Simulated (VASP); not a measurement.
Set up this calculation in VASP 6.6.1, as the native input.

```yaml
Task: single point
Functional: PBEsol
Potentials_or_basis: VASP PAW PBE potentials, release 64 (Ba_sv, Ti_sv, O)
Cutoff: 600 eV
k_mesh: 8 × 8 × 8
Occupations: gaussian, width 0.02 eV
Spin: no spin polarisation
Dipole_correction: no
Further_INCAR_settings: ALGO = Normal; EDIFF = 1e-06; NBANDS = 28
```

The structure of BaTiO3 lies in POSCAR:

```
BaTiO3
1.0
    3.9701864714      0.0000000000      0.0000000000
    0.0000000000      3.9701864714      0.0000000000
    0.0000000000      0.0000000000      3.9701864714
Ba Ti O
1 1 3
Direct
    0.0000000000      0.0000000000      0.0000000000
    0.5000000000      0.5000000000      0.5000000000
    0.5000000000      0.5000000000      0.0000000000
    0.0000000000      0.5000000000      0.5000000000
    0.5000000000      0.0000000000      0.5000000000
```

One way to write it, as run:

INCAR

```
SYSTEM = BaTiO3
PREC = Accurate
ENCUT = 600
EDIFF = 1E-6
ISMEAR = 0
SIGMA = 0.02
LREAL = .FALSE.
LASPH = .TRUE.
NELM = 120
ALGO = Normal
ISIF = 2
LWAVE = .FALSE.
LCHARG = .FALSE.
GGA = PS
NBANDS = 28
GGA_COMPAT = .FALSE.
```

KPOINTS

```
Automatic mesh
0
G
  8 8 8
  0 0 0
```

Potentials or basis: VASP PAW PBE potentials, release 64 (Ba_sv, Ti_sv, O).

Launch:

```console
$ cat potpaw_PBE.64/Ba_sv/POTCAR potpaw_PBE.64/Ti_sv/POTCAR potpaw_PBE.64/O/POTCAR > POTCAR
$ mpirun -np 1 vasp_std > vasp.out
```

It gave:

The pressure is 1.8 GPa and the band gap on the k mesh is 1.75 eV (least direct gap 1.87 eV).

Caveat: the PAW data sets were made with another functional, which shifts forces and pressure a little; spin-orbit coupling is left out, which moves the levels of the heavy elements.

Run time: 86 s on 1 thread of Intel(R) Xeon(R) Processor (Emerald Rapids) (shared host), peak memory 0.22 GiB.
